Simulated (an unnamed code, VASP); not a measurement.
**Pt: VASP beside the unnamed code**

INCAR

```
PREC     = Accurate       # precision mode
ENCUT    = 520            # plane-wave cutoff, eV
EDIFF    = 1E-6           # SCF threshold, eV
ISMEAR   = 0              # smearing method
SIGMA    = 0.15           # smearing width, eV
LREAL    = False          # projectors in reciprocal space
LASPH    = True           # aspherical terms in the spheres
NELM     = 100            # most SCF steps
ALGO     = Fast           # electronic algorithm
ISIF     = 2              # what is computed and relaxed
LWAVE    = False          # write WAVECAR
LCHARG   = False          # write CHGCAR
GGA      = CA             # functional
NBANDS   = 28             # bands
```

Contents of KPOINTS:

```
Automatic mesh
0
Gamma
  18 18 6
```

Contents of POSCAR:

```
Pt
1.0
    2.7082945870      0.0000000000      0.0000000000
   -1.3541472935      2.3454519133      0.0000000000
    0.0000000000      0.0000000000      9.3530207388
Pt
4
Direct
    0.6585516757      0.3555039008      0.3750000000
    0.6585516757      0.3555039008      0.8750000000
    0.3414483243      0.6444960992      0.1250000000
    0.3414483243      0.6444960992      0.6250000000
```

Input for the unnamed code:

```yaml
crystal:
  lattice:
    - [2.708294587, 0.0, 0.0]
    - [-1.3541472935, 2.3454519133, 0.0]
    - [0.0, 0.0, 9.3530207388]
  atoms:
    - { symbol: Pt, position: [0.6585516757, 0.3555039008, 0.375] }
    - { symbol: Pt, position: [0.6585516757, 0.3555039008, 0.875] }
    - { symbol: Pt, position: [0.3414483243, 0.6444960992, 0.125] }
    - { symbol: Pt, position: [0.3414483243, 0.6444960992, 0.625] }
basis:
  ecutwfc: 420
kpoints:
  mp_grid: { grid: [18, 18, 6] }
hamiltonian:
  xc: lda
  pseudopotentials: { kind: paw, paw: { folder: soft_1 } }
scf:
  occupations: { method: gaussian, width: 0.15 }
output:
  forces: true
  stress: true
  eigenvalues: true
```

Change from the starting cell: mode 1 frozen in at -0.052 Å and mode 2 at +0.052 Å (largest displacements).

Alike in both runs: task single point; functional LDA; k mesh 18 × 18 × 6; occupations gaussian, width 0.15 eV; no spin polarisation.

|  | VASP | unnamed code |
| --- | --- | --- |
| version | VASP 6.6.1 | unnamed code |
| potentials or method | VASP PAW LDA potentials, release 64 (Pt), cutoff 520 eV | scalar-relativistic, plane waves, PAW |
| valence electrons in the cell | 40 | 72 |

The unnamed code gave:

- gap on the k mesh at the Fermi level (eV): none
- pressure (GPa): 0.4
- traceless stress, the component that is largest in VASP (GPa): -0.75
- rms of the force components (eV/Å): 0.040

**Question.** Which values does VASP return?

**Answer.** gap on the k mesh at the Fermi level (eV): none; pressure (GPa): 1.2; traceless stress, the component that is largest in VASP (GPa): -0.78; rms of the force components (eV/Å): 0.042.

LDA's correlation is that of Perdew and Zunger in VASP and of Perdew and Wang (1992) in the unnamed code. Atom by atom the forces differ by 0.003 eV/Å (rms over components). A gap of «none» marks a metal or a gap that the smearing closes. VASP's potentials hold 40 valence electrons a cell and the unnamed code's 72, so a difference there can come from the potentials and not from the codes.

Spin-orbit coupling is off throughout.

Run times:

- unnamed code: 20 s of wall time on 4 threads of an Arm Neoverse V1, started by `dft run input.yaml --threads 4 --pin off --max-ram 8192MiB --backend cpu --events-out ev --progress --plain --runs-dir out`.

Each run was timed once on a shared host, so it is rough. A run may also have computed things that aren't shown. The unnamed code was a development build. These times show the scale of the cost.
